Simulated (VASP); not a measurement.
Wanted: the native input for a VASP 6.6.1 run.

* Task: single point
* Functional: PBE
* Potentials or basis: VASP PAW PBE potentials, release 64 (Te)
* Cutoff: 520 eV
* k mesh: 14 × 14 × 8
* Occupations: fermi-dirac, width 0.1 eV
* Spin: no spin polarisation
* Dipole correction: no
* Further INCAR settings: ALGO = Normal; EDIFF = 1e-06; NBANDS = 13

The structure of Te lies in POSCAR:

```
Te
1.0
    3.5957377024      0.0000000000      0.0000000000
   -1.7978688512      3.1140001956      0.0000000000
    0.0000000000      0.0000000000      4.4975869884
Te
2
Direct
    0.3333333333      0.6666666667      0.2500000000
    0.6666666667      0.3333333333      0.7500000000
```

This isn't the form of Te at room conditions, which is trigonal, of chains.

One way to write it, as run:

INCAR

```
PREC = Accurate
ENCUT = 520
EDIFF = 1E-6
ISMEAR = -1
SIGMA = 0.1
LREAL = F
LASPH = T
NELM = 100
ALGO = Normal
ISIF = 2
LWAVE = F
LCHARG = T
GGA = PE
LELF = T
LVHAR = T
NBANDS = 13
```

KPOINTS

```
Automatic mesh
0
Gamma
  14 14 8
```

Potentials or basis: VASP PAW PBE potentials, release 64 (Te).

Launch:

```sh
$ cat potpaw_PBE.64/Te/POTCAR > POTCAR
$ mpirun -np 1 vasp_std > vasp.out
```

It gave:

The pressure is 12.8 GPa and the band gap on the k mesh is zero (bands 6 and 7 overlap by 3.90 eV).

Caveat: the cell stands under pressure; spin-orbit coupling is left out, which moves the levels of the heavy elements.

Run time: 27 s on 1 thread of Intel Xeon 8481C, on a shared host, peak memory 0.21 GiB.
